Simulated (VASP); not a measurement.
GaBAs2: single point with r2SCAN

GaBAs2:

```
CELL_PARAMETERS angstrom
3.66763 0.00000 0.00000
0.00000 7.44748 0.00000
0.00000 0.00000 5.21847
ATOMIC_POSITIONS crystal
B 0.00000 0.60646 0.00747
B 0.50000 0.39354 0.50747
As 0.50000 0.59994 0.78229
As 0.00000 0.40006 0.28229
As 0.50000 0.15298 0.71018
As 0.00000 0.84702 0.21018
Ga 0.00000 0.13800 0.00006
Ga 0.50000 0.86200 0.50006
```

```json
{"Program": "VASP 6.6.1", "Task": "single point", "Functional": "r2SCAN", "Potentials or basis": "VASP PAW PBE potentials, release 64 (B, As, Ga_d)", "Cutoff": "550 eV", "k mesh": "6 × 4 × 4", "Occupations": "fermi-dirac, width 0.02 eV", "Spin": "no spin polarisation"}
```

```
Pressure               : 0.1 GPa
Largest force          : 0.009 eV/Å
Band gap on the k mesh : 0.72 eV
```

Forces in eV/Å, atoms in the order of the input:
```
B    0.000 -0.007 -0.007
B    0.000  0.007 -0.007
As   0.000 -0.001  0.007
As   0.000  0.001  0.007
As   0.000  0.001 -0.004
As   0.000 -0.001 -0.004
Ga   0.000 -0.006  0.004
Ga   0.000  0.006  0.004
```

Levels at points of the mesh, in eV from the valence-band top:
| k point | band 23 | band 24 | band 25 | band 26 | band 27 | band 28 | band 29 | band 30 |
| --- | --- | --- | --- | --- | --- | --- | --- | --- |
| (0.00, 0.00, 0.00) | -1.46 | -0.55 | -0.53 | 0.00 | 0.72 | 1.05 | 1.76 | 2.28 |
| (0.50, 0.00, 0.00) | -3.71 | -3.71 | -2.00 | -2.00 | 1.09 | 1.09 | 1.29 | 1.29 |
| (0.00, 0.50, 0.00) | -2.48 | -1.93 | -0.95 | -0.07 | 1.04 | 1.87 | 2.98 | 3.08 |
| (0.50, 0.50, 0.00) | -3.71 | -3.71 | -3.19 | -3.19 | 2.09 | 2.09 | 2.89 | 2.89 |
| (0.00, 0.00, 0.50) | -1.83 | -1.83 | -1.13 | -1.13 | 0.92 | 0.92 | 2.19 | 2.19 |
| (0.50, 0.00, 0.50) | -1.99 | -1.99 | -1.91 | -1.91 | 1.20 | 1.20 | 3.78 | 3.78 |
| (0.00, 0.50, 0.50) | -2.12 | -2.12 | -1.24 | -1.24 | 1.90 | 1.90 | 3.20 | 3.20 |
| (0.50, 0.50, 0.50) | -3.00 | -3.00 | -2.82 | -2.82 | 2.90 | 2.90 | 3.17 | 3.17 |

Run time: 13 min on 1 thread of Oxide Virtual Turin-like Processor (shared host), peak memory 0.34 GiB.

Caveat: semilocal functionals underestimate gaps, and a narrow one can read as zero; the PAW data sets were made with another functional, which shifts forces and pressure a little. A k mesh can miss the band edges.
